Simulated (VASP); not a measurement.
Set up this calculation in VASP 6.6.1, as the native input.

| Item | Value |
| --- | --- |
| Task | single point |
| Functional | LDA |
| Potentials or basis | VASP PAW LDA potentials, release 64 (Cu, Au) |
| Cutoff | 520 eV |
| k mesh | 18 × 18 × 14 |
| Occupations | gaussian, width 0.15 eV |
| Spin | no spin polarisation |
| Dipole correction | no |
| Further INCAR settings | ALGO = Fast; EDIFF = 1e-06; NBANDS = 18 |

The structure of CuAu lies in POSCAR:

```
CuAu
1.0
    2.9400000000      0.0000000000      0.0000000000
    0.0000000000      2.9400000000      0.0000000000
    0.0000000000      0.0000000000      3.4865000000
Cu Au
1 1
Direct
    0.5000000000      0.5000000000      0.5000000000
    0.0000000000      0.0000000000      0.0000000000
```

This cell differs from its parent crystal: strain +0.050 along x and y, -0.050 along z.

These files were run (other wordings do the same):

INCAR

```
PREC = Accurate
ENCUT = 520
EDIFF = 1E-6
ISMEAR = 0
SIGMA = 0.15
LREAL = False
LASPH = True
NELM = 100
ALGO = Fast
ISIF = 2
LWAVE = False
LCHARG = False
NBANDS = 18
```

KPOINTS

```
Automatic mesh
0
Gamma
  18 18 14
```

Potentials or basis: VASP PAW LDA potentials, release 64 (Cu, Au).

The run is started by

```sh
$ cat potpaw_LDA.64/Cu/POTCAR potpaw_LDA.64/Au/POTCAR > POTCAR
$ mpirun -np 1 vasp_std > vasp.out
```

Results of the run:

| Property | Result |
| --- | --- |
| Pressure | -13.5 GPa |
| Band gap on the k mesh | zero (bands 11 and 12 overlap by 6.83 eV) |

Caveat: the cell differs from its parent crystal (strain +0.050 along x and y, -0.050 along z); the cell stands under tension; spin-orbit coupling is left out, which moves the levels of the heavy elements.

Wall time 3.1 min on 1 thread of Intel Xeon 8481C, on a shared host, peak memory 0.34 GiB.
